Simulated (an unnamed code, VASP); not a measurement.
**TiRu2: VASP beside the unnamed code**

```
Ti Ru
1.0
     3.43631    0.00000    0.00000
    -1.71815    2.97593    0.00000
     0.00000    0.00000    3.71030
Ti Ru
1 2
Direct
  0.00000 0.00000 0.00000
  0.33333 0.66667 0.50000
  0.66667 0.33333 0.50000
```

Alike in both runs: task relaxation of cell and atoms; functional PBE; k mesh 6 × 6 × 6; occupations gaussian, width 0.1 eV; no spin polarisation.

```csv
,VASP,unnamed code
version,VASP 6.6.1,unnamed code
potentials or method,"VASP PAW PBE potentials, release 64 (Ti_sv, Ru_pv)","scalar-relativistic, plane waves, PAW"
plane-wave cutoff (eV),600,420
valence electrons in the cell,40,44
```

The unnamed code gave:

| Property | Result |
| --- | --- |
| gap on the k mesh at the Fermi level, each at its own relaxed structure (eV) | none |
| relaxed volume (Å³/atom) | 14.98 |
| relaxed length of the cell vector where the two differ most in proportion (Å) | 4.287 |

What did VASP give for the same quantities?

gap on the k mesh at the Fermi level, each at its own relaxed structure (eV): none; relaxed volume (Å³/atom): 14.96; relaxed length of the cell vector where the two differ most in proportion (Å): 4.283.

A gap of «none» marks a metal or a gap that the smearing closes. VASP's potentials hold 40 valence electrons a cell and the unnamed code's 44, so a difference there can come from the potentials and not from the codes.

Noted on VASP's run: the volume moved by over 15 %.

Run times:

- unnamed code: 15 s of wall time on 1 thread of an Intel Xeon 6975P-C (Granite Rapids), started by `dft run input.yaml --threads 1 --pin off --max-ram 2560MiB --backend cpu --events-out ev --progress --plain --runs-dir out`.

Each time is that of a single run on a host shared with other jobs, which can slow it. The unnamed code's time covers its whole relaxation, of 15 steps. The unnamed code was a development build. These times show the scale of the cost.
